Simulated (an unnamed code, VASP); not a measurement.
**One calculation of Zr2TaGe2, two programs**

```
Zr Ta Ge
1.0
     5.30867    0.00000    0.00000
     0.00000    5.30867    0.00000
     0.00000    0.00000    4.81905
Zr Ta Ge
2 1 2
Direct
  0.00000 0.50000 0.00000
  0.50000 0.00000 0.00000
  0.50000 0.50000 0.50000
  0.50000 0.50000 0.00000
  0.00000 0.00000 0.00000
```

Alike in both runs: functional PBE; k mesh 4 × 4 × 4; occupations gaussian, width 0.1 eV; no spin polarisation.

The unnamed code relaxed the structure, and its values are those at the end. VASP's run is a single point on that final structure, the one shown.

|  | VASP | unnamed code |
| --- | --- | --- |
| version | VASP 6.6.1 | unnamed code |
| potentials or method | VASP PAW PBE potentials, release 64 (Zr_sv, Ta_pv, Ge_d) | scalar-relativistic, plane waves, PAW |
| plane-wave cutoff (eV) | 520 | 420 |
| valence electrons in the cell | 63 | 65 |

The unnamed code gave:

```
gap on the k mesh at the Fermi level (eV) : none
pressure (GPa)                            : 0.0
```

Problem. Which values does VASP return?

Solution. gap on the k mesh at the Fermi level (eV): none; pressure (GPa): 0.1.

A gap of «none» marks a metal or a gap that the smearing closes. VASP's potentials hold 63 valence electrons a cell and the unnamed code's 65, so a difference there can come from the potentials and not from the codes.

Spin-orbit coupling is off throughout.

Run times:

|  | unnamed code | VASP |
| --- | --- | --- |
| wall time | 53 s | not given |
| run on | 1 thread | 1 core |
| processor | AMD EPYC (Zen 3) | Intel Xeon 6975P-C (Granite Rapids) |
| launch command | `dft run input.yaml --threads 1 --pin off --max-ram 2560MiB --backend cpu --events-out ev --progress --plain --runs-dir out` | `mpirun -np 1 vasp_std > vasp.out` |

Each run was timed once on a shared host, so it is rough. The unnamed code's time covers its whole relaxation, of 8 steps. The unnamed code was a development build. These times show the scale of the cost.
